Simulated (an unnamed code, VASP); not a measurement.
## Zr4W in VASP and in the unnamed code

```
CELL_PARAMETERS angstrom
3.88046 0.00000 0.00000
0.00000 3.88046 0.00000
0.00000 0.00000 7.50062
ATOMIC_POSITIONS crystal
Zr 0.50000 0.50000 0.72571
Zr 0.00000 0.50000 0.40000
Zr 0.50000 0.50000 0.07430
Zr 0.50000 0.00000 0.40000
W 0.00000 0.00000 0.90000
```

Alike in both runs: functional PBE; k mesh 4 × 4 × 4; occupations gaussian, width 0.1 eV; no spin polarisation.

The unnamed code relaxed the structure, and its values are those at the end. VASP's run is a single point on that final structure, the one shown.

```csv
,VASP,unnamed code
version,VASP 6.6.1,unnamed code
potentials or method,"VASP PAW PBE potentials, release 64 (Zr_sv, W_sv)","scalar-relativistic, plane waves, PAW"
plane-wave cutoff (eV),520,420
valence electrons in the cell,62,62
```

|  | VASP | unnamed code | unnamed code less VASP |
| --- | --- | --- | --- |
| gap on the k mesh at the Fermi level (eV) | none | none | - |
| pressure (GPa) | 0.2 | 0.1 | -0.06 |
| rms of the force components (eV/Å) | 0.016 | 0.008 | -0.0079 |

A gap of «none» marks a metal or a gap that the smearing closes. With one functional, cell and mesh, what is left measures potentials, basis and numerics.

The k mesh is coarse, so the values compare programs but aren't converged. Neither program's run includes spin-orbit coupling.

Cost of the runs:

- unnamed code: 124 s of wall time on 1 thread of an Arm Neoverse V2, started by `dft run input.yaml --threads 1 --pin off --max-ram 2560MiB --backend cpu --events-out ev --progress --plain --runs-dir out`.

Each time is that of a single run on a shared host, so it is rough. The unnamed code's time covers its whole relaxation, of 24 steps. The unnamed code was a development build. These times show the scale of the cost.
